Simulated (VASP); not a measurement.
Here is a VASP 6.6.1 calculation.

File INCAR:

```
SYSTEM = Si2P
PREC     = Accurate       ! precision mode
ENCUT    = 500            ! plane-wave cutoff, eV
EDIFF    = 1E-6           ! SCF threshold, eV
ISMEAR   = 0              ! smearing method
SIGMA    = 0.2            ! smearing width, eV
LREAL    = .FALSE.        ! projectors in reciprocal space
LASPH    = .TRUE.         ! aspherical terms in the spheres
NELM     = 120            ! most SCF steps
ALGO     = Normal         ! electronic algorithm
ISIF     = 2              ! what is computed and relaxed
LWAVE    = .FALSE.        ! write WAVECAR
LCHARG   = .FALSE.        ! write CHGCAR
GGA      = PE             ! functional
NBANDS   = 22             ! bands
GGA_COMPAT= .FALSE.
```

KPOINTS

```
regular mesh
0
G
  4 4 3
  0 0 0
```

File POSCAR:

```
Si2P
1.0
    4.6525658375     -2.1522842751      0.0000000000
    4.6525658375      2.1522842751      0.0000000000
    0.0000000000      0.0000000000      4.5506225576
Si P
4 2
Direct
    0.8881258777      0.3889576740      0.7500000000
    0.6110423260      0.1118741223      0.7500000000
    0.3889576740      0.8881258777      0.2500000000
    0.1118741223      0.6110423260      0.2500000000
    0.2498379594      0.7501620406      0.7500000000
    0.7501620406      0.2498379594      0.2500000000
```

Potentials or basis: VASP PAW PBE potentials, release 64 (Si, P).

Launch:

```bash
$ cat potpaw_PBE.64/Si/POTCAR potpaw_PBE.64/P/POTCAR > POTCAR
$ mpirun -np 1 vasp_std > vasp.out
```

**Question.** Predict the band gap on the k mesh.

**Answer.** Zero (bands 13 and 14 overlap by 2.98 eV).

**Question.** Estimate the pressure.

**Answer.** -0.2 GPa.

**Question.** Estimate the largest force.

**Answer.** 0.029 eV/Å.

Stress tensor (GPa, compression positive):
```
-0.07  0.00  0.00
 0.00 -0.43  0.00
 0.00  0.00 -0.10
```

Caveat: the k points lie up to 0.46 Å⁻¹ apart, too coarse for converged energies and pressures of a metal.

Time and hardware: the PBE single point behind this (6 atoms in its input) took 72 s (wall time) on one MPI rank of Intel Xeon 8481C. The host was shared with other jobs.
